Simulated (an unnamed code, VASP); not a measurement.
**Si4N: VASP beside the unnamed code**

```
Si N
1.0
    -2.28235    2.53378    3.77929
     2.28235   -2.53378    3.77929
     2.28235    2.53378   -3.77929
Si N
4 1
Direct
  0.27655 0.27655 0.00000
  0.72345 0.72345 0.00000
  0.84241 0.34241 0.50000
  0.15759 0.65759 0.50000
  0.50000 0.50000 0.00000
```

Alike in both runs: task single point; functional PBE; k mesh 6 × 6 × 6; occupations gaussian, width 0.1 eV; collinear spin.

```csv
,VASP,unnamed code
version,VASP 6.6.1,unnamed code
potentials or method,"VASP PAW PBE potentials, release 64 (Si, N)","scalar-relativistic, plane waves, PAW"
plane-wave cutoff (eV),520,420
valence electrons in the cell,21,21
```

|  | VASP | unnamed code | unnamed code less VASP |
| --- | --- | --- | --- |
| gap on the k mesh at the Fermi level (eV) | none | none | - |
| pressure (GPa) | -0.1 | 0.0 | +0.08 |
| traceless stress, the component that is largest in VASP (GPa) | 0.23 | 0.23 | -0.006 |
| rms of the force components (eV/Å) | 0.014 | 0.012 | -0.0019 |
| net moment per atom (μB) | 0.00 | 0.00 | 0.000 |

Atom by atom the forces differ by 0.002 eV/Å (rms over components). A gap of «none» marks a metal or a gap that the smearing closes. With one functional, cell and mesh, what is left measures potentials, basis and numerics. The unnamed code's warnings: seeded moment not kept.

How long it took:

- unnamed code: 30 s of wall time on 1 thread of an Arm Neoverse N1, started by `dft run input.yaml --threads 1 --pin off --max-ram 2560MiB --backend cpu --events-out ev --progress --plain --runs-dir out`.

Each run was timed once on a host shared with other jobs, which can slow it. A run may also have computed things that aren't shown. The unnamed code was a development build. These times show the scale of the cost.
